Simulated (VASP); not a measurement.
A run of VASP 6.6.1:

Contents of INCAR:

```
ALGO     = Normal         # electronic algorithm
DIPOL    = 0.5 0.5 0.318
EDIFF    = 1E-6           # SCF threshold, eV
ENCUT    = 520            # plane-wave cutoff, eV
GGA      = PE             # functional
IDIPOL   = 3            
ISIF     = 2              # what is computed and relaxed
ISMEAR   = 0              # smearing method
IVDW     = 12             # dispersion correction
LASPH    = True           # aspherical terms in the spheres
LCHARG   = True           # write CHGCAR
LDIPOL   = True         
LELF     = True           # ELF
LREAL    = False          # projectors in reciprocal space
LVACPOTAV= True         
LVHAR    = True         
LWAVE    = False          # write WAVECAR
NBANDS   = 53             # bands
NELM     = 100            # most SCF steps
PREC     = Accurate       # precision mode
SIGMA    = 0.1            # smearing width, eV
```

File KPOINTS:

```
k-points
0
Gamma
  6 6 1
```

POSCAR

```
SiW6
1.0
    4.4682526257      0.0000000000      0.0000000000
   -2.2341263128      3.8696202844      0.0000000000
    0.0000000000      0.0000000000     21.6259061357
W Si
6 1
Direct
    0.6666666667      0.3333333333      0.1849633479
    0.3333333333      0.6666666667      0.2271386095
    0.0000000000      0.0000000000      0.2693138710
    0.6666666667      0.3333333333      0.3085097946
    0.3333333333      0.6666666667      0.3483008428
    0.0000000000      0.0000000000      0.3849968683
    0.8888888889      0.4444444444      0.5005989607
```

Potentials or basis: VASP PAW PBE potentials, release 64 (W_sv, Si).

Command:

```bash
$ cat potpaw_PBE.64/W_sv/POTCAR potpaw_PBE.64/Si/POTCAR > POTCAR
$ mpirun -np 1 vasp_std > vasp.out
```

Hardware: 1 thread of Intel(R) Xeon(R) Platinum 8259CL CPU @ 2.50GHz (Skylake/Cascade Lake) (shared host).

Task: How long does it take, and how much memory?

Result: Wall time 11 min on 1 thread of Intel(R) Xeon(R) Platinum 8259CL CPU @ 2.50GHz (Skylake/Cascade Lake), on a shared host, peak memory 0.6 GiB. Counts: scf iterations 31, k points 13.
